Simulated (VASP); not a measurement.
Wanted: the native input for a VASP 6.6.1 run.

* Task: single point
* Functional: PBE
* Dispersion: D3(BJ)
* Potentials or basis: VASP PAW PBE potentials, release 64 (Zn, O)
* Cutoff: 520 eV
* k mesh: 9 × 9 × 1
* Occupations: gaussian, width 0.05 eV
* Spin: no spin polarisation
* Dipole correction: yes
* Further INCAR settings: ALGO = Normal; EDIFF = 1e-06; NBANDS = 26; NELMDL = -8

The structure of ZnO lies in POSCAR:

```
ZnO
1.0
    3.2718507662      0.0000000000      0.0000000000
   -1.6359253831      2.8335058809      0.0000000000
    0.0000000000      0.0000000000     17.5000000000
Zn O
2 2
Direct
    0.3333333333      0.6666666667      0.2571428571
    0.5555555556      0.4444444444      0.5257142857
    0.6666666667      0.3333333333      0.2571428571
    0.2222222222      0.7777777778      0.5257142857
```

This cell differs from its parent crystal: layers slid over each other.

The input as run:

INCAR

```
  PREC = Accurate
  ENCUT = 520
  EDIFF = 1E-6
  ISMEAR = 0
  SIGMA = 0.05
  LREAL = False
  LASPH = True
  NELM = 120
  ALGO = Normal
  ISIF = 2
  LWAVE = False
  LCHARG = False
  LDIPOL = True
  IDIPOL = 3
  DIPOL = 0.5 0.5 0.391
  GGA = PE
  IVDW = 12
  NBANDS = 26
  GGA_COMPAT = False
  NELMDL = -8
```

KPOINTS

```
regular mesh
0
Gamma
  9 9 1
```

Potentials or basis: VASP PAW PBE potentials, release 64 (Zn, O).

The run is started by

```console
$ cat potpaw_PBE.64/Zn/POTCAR potpaw_PBE.64/O/POTCAR > POTCAR
$ mpirun -np 1 vasp_std > vasp.out
```

Results of the run:

* Largest force: 0.047 eV/Å
* Band gap on the k mesh: 1.42 eV
* Dispersion energy per atom: -0.097 eV

Caveat: the cell differs from its parent crystal (layers slid over each other).

Wall time 2.7 min on 1 thread of Intel Xeon 8481C, on a shared host, peak memory 0.32 GiB.
